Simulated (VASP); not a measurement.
# ZrO3 (Pm-3m) in VASP: further runs

ZrO3 is run at these levels: PBEsol; tasks: relaxation of volume and atoms at fixed shape, single point.

Program: VASP 6.6.1. These are calculated values, not measurements. Logs are shortened: lines on timing, memory, paths and dates and some standing lists are left out, and cuts for length are marked.

### 1 The cell of the first run

It takes space group Pm-3m (No. 221, cubic). Conventional cell: a = 4.238 Å, b = 4.238 Å, c = 4.238 Å, α = 90.00°, β = 90.00°, γ = 90.00°. Within 2.8 Å of Zr (site symmetry m-3m) lie 6 O at 2.12 Å. Within 2.8 Å of O (site symmetry 4/mmm) lie 2 Zr at 2.12 Å.

### 2 Relaxation of volume and atoms at fixed shape, PBEsol

INCAR reads:

```
ALGO = Normal ; EDIFF = 1E-7
EDIFFG = -0.01 ; ENCUT = 600
GGA = PS ; GGA_COMPAT = False
IBRION = 2 ; ISIF = 8
ISMEAR = -1 ; LASPH = True
LCHARG = False ; LREAL = False
LWAVE = False ; NELM = 120
NELMIN = 4 ; NSW = 60
PREC = Accurate ; SIGMA = 0.1
```

KPOINTS reads:

```
k-points
0
Gamma
  5 5 5
```

POSCAR reads:

```
ZrO3
1.0
    4.2382850000      0.0000000000      0.0000000000
    0.0000000000      4.2382850000      0.0000000000
    0.0000000000      0.0000000000      4.2382850000
Zr O
1 3
Direct
    0.5000000000      0.5000000000      0.5000000000
    0.5000000000      0.5000000000      0.0000000000
    0.5000000000      0.0000000000      0.5000000000
    0.0000000000      0.5000000000      0.5000000000
```

Potentials or basis: VASP PAW PBE potentials, release 64 (Zr_sv, O).

The run is started by

```sh
$ cat potpaw_PBE.64/Zr_sv/POTCAR potpaw_PBE.64/O/POTCAR > POTCAR
$ mpirun -np 1 vasp_std > vasp.out
```

OUTCAR:

```text
EDIFF = 1E-7
   EDIFFG = -0.01
   ENCUT = 600
   GGA = PS
   IBRION = 2
   ISIF = 8
   ISMEAR = -1
   LASPH = True
   LREAL = False
   NELM = 120
   NELMIN = 4
   NSW = 60
   PREC = Accurate

 ion  position               nearest neighbor table
   1  0.500  0.500  0.500-   2 2.12   3 2.12   4 2.12   2 2.12   3 2.12   4 2.12
   2  0.500  0.500  0.000-   1 2.12   1 2.12
   3  0.500  0.000  0.500-   1 2.12   1 2.12
   4  0.000  0.500  0.500-   1 2.12   1 2.12

  LATTYP: Found a simple cubic cell.
 ALAT       =     4.2382850000

  Lattice vectors:

 A1 = (   4.2382850000,   0.0000000000,   0.0000000000)
 A2 = (   0.0000000000,   4.2382850000,   0.0000000000)
 A3 = (   0.0000000000,   0.0000000000,   4.2382850000)

Analysis of symmetry for initial positions (statically):
=====================================================================
 Subroutine PRICEL returns:
 Original cell was already a primitive cell.

 Routine SETGRP: Setting up the symmetry group for a
 simple cubic supercell.

 Subroutine GETGRP returns: Found 48 space group operations
 (whereof 48 operations were pure point group operations)
 out of a pool of 48 trial point group operations.

The static configuration has the point symmetry O_h .

Analysis of symmetry for dynamics (positions and initial velocities):
=====================================================================
 Subroutine PRICEL returns:
 Original cell was already a primitive cell.

 Routine SETGRP: Setting up the symmetry group for a
 simple cubic supercell.

 Subroutine GETGRP returns: Found 48 space group operations
 (whereof 48 operations were pure point group operations)
 out of a pool of 48 trial point group operations.

The dynamic configuration has the point symmetry O_h .

 Subroutine INISYM returns: Found 48 space group operations
 (whereof 48 operations are pure point group operations),
 and found     1 'primitive' translations

----------------------------------------------------------------------------------------

                                     Primitive cell

  volume of cell :      76.1326

  direct lattice vectors                    reciprocal lattice vectors
     4.238285000  0.000000000  0.000000000     0.235944492  0.000000000  0.000000000
     0.000000000  4.238285000  0.000000000     0.000000000  0.235944492  0.000000000
     0.000000000  0.000000000  4.238285000     0.000000000  0.000000000  0.235944492

  length of vectors
     4.238285000  4.238285000  4.238285000     0.235944492  0.235944492  0.235944492

  position of ions in fractional coordinates (direct lattice)
     0.500000000  0.500000000  0.500000000
     0.500000000  0.500000000  0.000000000
     0.500000000  0.000000000  0.500000000
     0.000000000  0.500000000  0.500000000

  ion indices of the primitive-cell ions
   primitive index   ion index
                 1           1
                 2           2
                 3           3
                 4           4

----------------------------------------------------------------------------------------

 KPOINTS: k-points

Automatic generation of k-mesh.
 Grid dimensions read from file:
 generate k-points for:    5    5    5

 Generating k-lattice:

  Cartesian coordinates                     Fractional coordinates (reciprocal lattice)
     0.047188898  0.000000000  0.000000000     0.200000000  0.000000000  0.000000000
     0.000000000  0.047188898  0.000000000     0.000000000  0.200000000  0.000000000
     0.000000000  0.000000000  0.047188898     0.000000000  0.000000000  0.200000000

  Length of vectors
     0.047188898  0.047188898  0.047188898

  Shift w.r.t. Gamma in fractional coordinates (k-lattice)
     0.000000000  0.000000000  0.000000000

 Subroutine IBZKPT returns following result:
 ===========================================

 Found     10 irreducible k-points:

 Following reciprocal coordinates:
            Coordinates               Weight
  0.000000  0.000000  0.000000      1.000000
  0.200000  0.000000  0.000000      6.000000
  0.400000  0.000000  0.000000      6.000000
  0.200000  0.200000  0.000000     12.000000
  0.400000  0.200000  0.000000     24.000000
  0.400000  0.400000  0.000000     12.000000
  0.200000  0.200000  0.200000      8.000000
  0.400000  0.200000  0.200000     24.000000
  0.400000  0.400000  0.200000     24.000000
  0.400000  0.400000  0.400000      8.000000
   k-points           NKPTS =     10   k-points in BZ     NKDIM =     10   number of bands    NBANDS=     19
   number of dos      NEDOS =    301   number of ions     NIONS =      4
   total plane-waves  NPLWV =  46656
   dimension x,y,z NGX =    36 NGY =   36 NGZ =   36
   dimension x,y,z NGXF=    72 NGYF=   72 NGZF=   72
   ions per type =               1   3
   NGX,Y,Z   is equivalent  to a cutoff of  14.12, 14.12, 14.12 a.u.
   NGXF,Y,Z  is equivalent  to a cutoff of  28.24, 28.24, 28.24 a.u.
 SYSTEM =  unknown system
   PREC   = accura    normal or accurate (medium, high low for compatibility)
   ISTART =      0    job   : 0-new  1-cont  2-samecut
   ICHARG =      2    charge: 1-file 2-atom 10-const
   ISPIN  =      1    spin polarized calculation?
   LNONCOLLINEAR =      F non collinear calculations
   LSORBIT =      F    spin-orbit coupling
   LASPH  =      T    aspherical Exc in radial PAW
   ENCUT  =  600.0 eV  44.10 Ry    6.64 a.u.   8.46  8.46  8.46*2*pi/ulx,y,z
   NELM   =    120;   NELMIN=  4; NELMDL= -5     # of ELM steps
   EDIFF  = 0.1E-06   stopping-criterion for ELM
   LREAL  =      F    real-space projection
   EDIFFG = -.1E-01   stopping-criterion for IOM
   NSW    =     60    number of steps for IOM
   IBRION =      2    ionic relax: 0-MD 1-quasi-New 2-CG
   NFREE  =      1    steps in history (QN), initial steepest desc. (CG)
   ISIF   =      8    stress and relaxation
   ISYM   =      2    0-nonsym 1-usesym 2-fastsym
   POTIM  = 0.5000    time-step for ionic-motion
   TEBEG  =    0.0;   TEEND  =   0.0 temperature during run
   PSTRESS=    0.0 pullay stress
   NELECT =      30.0000    total number of electrons
   NUPDOWN=      -1.0000    fix difference up-down
   EMIN   =  10.00;   EMAX   =-10.00  energy-range for DOS
   EFERMI =   0.00;   METHOD = LEGACY
   ISMEAR =    -1;   SIGMA  =   0.10  broadening in eV -4-tet -1-fermi 0-gaus
   EFERMI_NEDOS =   21; number of points for ismear=-14 and -15
   IALGO  =     38    algorithm
   IMIX   =      4    mixing-type and parameters
     AMIX     =   0.40;   BMIX     =  1.00
     AMIX_MAG =   1.60;   BMIX_MAG =  1.00
  volume/ion in A,a.u.               =      19.03       128.44
  Fermi-wavevector in a.u.,A,eV,Ry     =   1.200213  2.268074 19.599354  1.440512
  Thomas-Fermi vector in A             =   2.336055
   LORBIT       =      0    0 simple, 1 ext, 2 COOP (PROOUT), +10 PAW based schemes
   GGA     = PS    functional components
   LHFCALC =     F    Hartree Fock is set to
   AEXX    =    0.0000 exact exchange contribution
   IVDW    =     0    specifies the selected vdW correction
   LEPSILON=     F    determine dielectric tensor
   LRPA    =     F    only Hartree local field effects (RPA)
 conjugate gradient relaxation of ions
 non-spin polarized calculation
  energy-cutoff  :      600.00
  volume of cell :       76.13
 maximum number of plane-waves:      2558
 NGX is ok and might be reduce to    36
   NGX = 17   NGY = 17   NGZ = 17

--------------------------------------- Ionic step        1  -------------------------------------------

 number of electron      30.0000022 magnetization

 Free energy of the ion-electron system (eV)
  ---------------------------------------------------
  ext. energy  EPLUGINS =         0.00000000
  ---------------------------------------------------
  free energy    TOTEN  =       -31.76212727 eV

  energy without entropy =      -31.54401228  energy(sigma->0) =      -31.65306978

------------------------ aborting loop because EDIFF is reached ----------------------------------------

  FORCE on cell =-STRESS in cart. coord.  units (eV):
  Direction    XX          YY          ZZ          XY          YZ          ZX
  --------------------------------------------------------------------------------------
  -------------------------------------------------------------------------------------
  Total       -3.8645658     -3.8645658     -3.8645658     -0.0000000     -0.0000000      0.0000000
  in kB      -81.3281357    -81.3281357    -81.3281357     -0.0000000     -0.0000000      0.0000000
  external PRESSURE =     -81.3281357 kB  Pullay stress =       0.0000000 kB

 VOLUME and BASIS-vectors are now :
 -----------------------------------------------------------------------------
  energy-cutoff  :      600.00
  volume of cell :       76.13
      direct lattice vectors                 reciprocal lattice vectors
     4.238285000  0.000000000  0.000000000     0.235944492  0.000000000  0.000000000
     0.000000000  4.238285000  0.000000000     0.000000000  0.235944492  0.000000000
     0.000000000  0.000000000  4.238285000     0.000000000  0.000000000  0.235944492

 POSITION                                       TOTAL-FORCE (eV/Angst)
 -----------------------------------------------------------------------------------
      2.11914      2.11914      2.11914         0.000000      0.000000      0.000000
      2.11914      2.11914      0.00000         0.000000      0.000000      0.000000
      2.11914      0.00000      2.11914         0.000000      0.000000      0.000000
      0.00000      2.11914      2.11914         0.000000      0.000000      0.000000
 -----------------------------------------------------------------------------------
    total drift:                                0.000000      0.000000      0.000000

  FREE ENERGIE OF THE ION-ELECTRON SYSTEM (eV)
  ---------------------------------------------------
  free  energy   TOTEN  =       -31.7621272714 eV
[... 17 lines left out ...]
 VOLUME and BASIS-vectors are now :
 -----------------------------------------------------------------------------
  energy-cutoff  :      600.00
  volume of cell :       65.98
      direct lattice vectors                 reciprocal lattice vectors
     4.040741809  0.000000000  0.000000000     0.247479311  0.000000000  0.000000000
     0.000000000  4.040741809  0.000000000     0.000000000  0.247479311  0.000000000
     0.000000000  0.000000000  4.040741809     0.000000000  0.000000000  0.247479311

 POSITION                                       TOTAL-FORCE (eV/Angst)
 -----------------------------------------------------------------------------------
      2.02037      2.02037      2.02037         0.000000      0.000000      0.000000
      2.02037      2.02037      0.00000         0.000000      0.000000      0.000000
      2.02037      0.00000      2.02037         0.000000      0.000000      0.000000
      0.00000      2.02037      2.02037         0.000000      0.000000      0.000000
 -----------------------------------------------------------------------------------
    total drift:                                0.000000      0.000000      0.000000

  FREE ENERGIE OF THE ION-ELECTRON SYSTEM (eV)
  ---------------------------------------------------
  free  energy   TOTEN  =       -31.8032043815 eV

  energy  without entropy=      -31.5846935046  energy(sigma->0) =      -31.69394894

--------------------------------------- Ionic step        3  -------------------------------------------

 number of electron      29.9999988 magnetization

 Free energy of the ion-electron system (eV)
  ---------------------------------------------------
  ext. energy  EPLUGINS =         0.00000000
  ---------------------------------------------------
  free energy    TOTEN  =       -31.91660039 eV

  energy without entropy =      -31.69911226  energy(sigma->0) =      -31.80785633

 E-fermi :  -0.6740     XC(G=0):  -8.6085

 val. band max:       -0.7059783435   @ k =   0.4000   0.2000   0.0000
 cond. band min:      -0.6289175490   @ k =   0.4000   0.2000   0.2000
 fundamental gap:      0.0770607945
 Fermi energy:        -0.6739834983

 k-point     1 :       0.0000    0.0000    0.0000
  band No.  band energies     occupation
      1     -46.9015      2.00000
      2     -25.1158      2.00000
      3     -25.1158      2.00000
      4     -25.1158      2.00000
      5     -16.7582      2.00000
      6     -16.4828      2.00000
[... 11 lines left out ...]
     18       4.0773      0.00000
     19       4.0773      0.00000

 k-point     2 :       0.2000    0.0000    0.0000
  band No.  band energies     occupation
      1     -46.9001      2.00000
      2     -25.2261      2.00000
      3     -25.1135      2.00000
      4     -25.1135      2.00000
      5     -16.6834      2.00000
      6     -16.4790      2.00000
[... 200 lines left out ...]
 VOLUME and BASIS-vectors are now :
 -----------------------------------------------------------------------------
  energy-cutoff  :      600.00
  volume of cell :       70.45
      direct lattice vectors                 reciprocal lattice vectors
     4.130085018  0.000000000  0.000000000     0.242125766  0.000000000  0.000000000
     0.000000000  4.130085018  0.000000000     0.000000000  0.242125766  0.000000000
     0.000000000  0.000000000  4.130085018     0.000000000  0.000000000  0.242125766

 POSITION                                       TOTAL-FORCE (eV/Angst)
 -----------------------------------------------------------------------------------
      2.06504      2.06504      2.06504         0.000000      0.000000      0.000000
      2.06504      2.06504      0.00000         0.000000      0.000000      0.000000
      2.06504      0.00000      2.06504         0.000000      0.000000      0.000000
      0.00000      2.06504      2.06504         0.000000      0.000000      0.000000
 -----------------------------------------------------------------------------------
    total drift:                                0.000000      0.000000      0.000000

  FREE ENERGIE OF THE ION-ELECTRON SYSTEM (eV)
  ---------------------------------------------------
  free  energy   TOTEN  =       -31.9166003949 eV

  energy  without entropy=      -31.6991122577  energy(sigma->0) =      -31.80785633

 reached required accuracy - stopping structural energy minimisation
```

Wall time 59 s (1 thread of Intel Xeon (Emerald Rapids), shared host); peak memory 0.22 GiB.

Results:

```
Free energy                           : -31.9166 eV
Relaxed volume                        : 17.61 Å³/atom
Relaxed cell                          : a = 4.130 Å, b = 4.130 Å, c = 4.130 Å, α = 90.00°, β = 90.00°, γ = 90.00°
Space group after relaxing (to 0.1 Å) : Pm-3m (No. 221)
Energy gained by relaxing             : 38.6 meV/atom
Ionic steps                           : 3
Pressure after relaxing               : -0.1 GPa
Band gap on the k mesh                : zero (bands 15 and 16 overlap by 0.49 eV)
```

The path:
| step | energy change (eV) | largest force (eV/Å) | pressure (GPa) | volume (Å³) |
| --- | --- | --- | --- | --- |
| 1 | 0.0000 | 0.0000 | -8.13 | 76.13 |
| 2 | -0.0411 | 0.0000 | 8.54 | 65.98 |
| 3 | -0.1545 | 0.0000 | -0.07 | 70.45 |

Final structure:
```cif
data_structure
_symmetry_space_group_name_H-M 'P 1'
_symmetry_Int_Tables_number 1
_cell_length_a 4.1301
_cell_length_b 4.1301
_cell_length_c 4.1301
_cell_angle_alpha 90.000
_cell_angle_beta 90.000
_cell_angle_gamma 90.000
_cell_volume 70.45
loop_
_atom_site_label
_atom_site_type_symbol
_atom_site_fract_x
_atom_site_fract_y
_atom_site_fract_z
_atom_site_occupancy
Zr1 Zr 0.50000 0.50000 0.50000 1
O1 O 0.50000 0.50000 0.00000 1
O2 O 0.50000 0.00000 0.50000 1
O3 O 0.00000 0.50000 0.50000 1
```

Caveat: the PAW data sets were made with another functional, which shifts forces and pressure a little.

### 3 Single point, PBEsol

This run uses another cell than the first one, of 17.59 Å³/atom.

INCAR reads:

```
SYSTEM = ZrO3
PREC = Accurate
ENCUT = 600
EDIFF = 1E-6
ISMEAR = -1
SIGMA = 0.1
LREAL = .False.
LASPH = .True.
NELM = 120
ALGO = Normal
ISIF = 2
LWAVE = .False.
LCHARG = .False.
GGA = PS
NBANDS = 23
GGA_COMPAT = .False.
```

KPOINTS reads:

```
regular mesh
0
Gamma
  5 5 5
  0 0 0
```

POSCAR reads:

```
ZrO3
1.0
    4.1281012596      0.0000000000      0.0000000000
    0.0000000000      4.1281012596      0.0000000000
    0.0000000000      0.0000000000      4.1281012596
Zr O
1 3
Direct
    0.5000000000      0.5000000000      0.5000000000
    0.5000000000      0.5000000000      0.0000000000
    0.5000000000      0.0000000000      0.5000000000
    0.0000000000      0.5000000000      0.5000000000
```

Potentials or basis: VASP PAW PBE potentials, release 64 (Zr_sv, O).

The run is started by

```sh
$ cat potpaw_PBE.64/Zr_sv/POTCAR potpaw_PBE.64/O/POTCAR > POTCAR
$ mpirun -np 1 vasp_std > vasp.out
```

Wall time 35 s (1 thread of Intel Xeon 8481C, shared host); peak memory 0.21 GiB.

Results (log left out):

| Item | Value |
| --- | --- |
| Free energy | -31.9067 eV |
| Pressure | 0.1 GPa |
| Band gap on the k mesh | zero (bands 15 and 16 overlap by 0.50 eV) |

Levels at points of the mesh, in eV from the Fermi level:
| k point | band 12 | band 13 | band 14 | band 15 | band 16 | band 17 | band 18 | band 19 | band 20 | band 21 |
| --- | --- | --- | --- | --- | --- | --- | --- | --- | --- | --- |
| (0.00, 0.00, 0.00) | -0.32 | -0.32 | -0.03 | -0.03 | -0.03 | 4.76 | 4.76 | 4.76 | 7.00 | 8.35 |

Caveat: the PAW data sets were made with another functional, which shifts forces and pressure a little.

The gap in the log of VASP goes by the Fermi energy; the results here count the filled bands.